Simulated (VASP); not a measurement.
Set up this calculation in VASP 6.6.1, as the native input.

```yaml
Task: single point
Functional: r2SCAN
Potentials_or_basis: VASP PAW PBE potentials, release 64 (Sn_d, Se)
Cutoff: 520 eV
k_mesh: 6 × 6 × 4
Occupations: gaussian, width 0.05 eV
Spin: no spin polarisation
Dipole_correction: no
Further_INCAR_settings: ALGO = Normal; EDIFF = 1e-07; NBANDS = 28
```

SnSe, a slab with vacuum:

```xyz
4
Lattice="4.2853 0.0000 0.0000 0.0000 4.2853 0.0000 0.0000 0.0000 10.9907" Properties=species:S:1:pos:R:3 pbc="T T T"
Sn    2.1427    0.0000    4.1786
Sn    0.0000    2.1427    6.9871
Se    2.1427    0.0000    6.7707
Se    0.0000    2.1427    4.2200
```

This cell differs from its parent crystal: all Sn atoms moved +0.087 Å, as atom 1 towards its neighbour atom 3 (Se) at 2.680 Å.

One way to write it, as run:

POSCAR

```
SnSe
1.0
    4.2853274191      0.0000000000      0.0000000000
    0.0000000000      4.2853274191      0.0000000000
    0.0000000000      0.0000000000     10.9906921300
Sn Se
2 2
Direct
    0.5000000000      0.0000000000      0.3801903921
    0.0000000000      0.5000000000      0.6357321721
    0.5000000000      0.0000000000      0.6160394900
    0.0000000000      0.5000000000      0.3839605100
```

INCAR.step1

```
SYSTEM = SnSe
PREC = Accurate
ENCUT = 520
ISMEAR = 0
SIGMA = 0.05
LREAL = .FALSE.
LASPH = .TRUE.
NELM = 80
NBANDS = 28
GGA = PE
ALGO = Normal
EDIFF = 1E-4
LWAVE = .TRUE.
LCHARG = .FALSE.
```

INCAR.step2

```
SYSTEM = SnSe
PREC = Accurate
ENCUT = 520
EDIFF = 1E-7
ISMEAR = 0
SIGMA = 0.05
LREAL = .FALSE.
LASPH = .TRUE.
NELM = 80
ALGO = Normal
ISIF = 2
LWAVE = .FALSE.
LCHARG = .FALSE.
METAGGA = R2SCAN
LMIXTAU = .TRUE.
NBANDS = 28
ISTART = 1
```

KPOINTS

```
regular mesh
0
G
  6 6 4
  0 0 0
```

Potentials or basis: VASP PAW PBE potentials, release 64 (Sn_d, Se).

The run is started by

```sh
$ cat potpaw_PBE.64/Sn_d/POTCAR potpaw_PBE.64/Se/POTCAR > POTCAR
$ cp INCAR.step1 INCAR
$ mpirun -np 1 vasp_std > vasp.out
$ cp INCAR.step2 INCAR
$ mpirun -np 1 vasp_std > vasp.out
```

It gave:

```
Largest force          : 0.742 eV/Å
Band gap on the k mesh : 1.59 eV
```

Caveat: the cell differs from its parent crystal (all Sn atoms moved +0.087 Å, as atom 1 towards its neighbour atom 3 (Se) at 2.680 Å); there is no dipole correction, which matters where the two faces differ; the PAW data sets were made with another functional, which shifts forces and pressure a little; spin-orbit coupling is left out, which moves the levels of the heavy elements.

Wall time 5.2 min on 1 thread of Intel(R) Xeon(R) Platinum 8559C (Emerald Rapids) (shared host), peak memory 0.4 GiB.
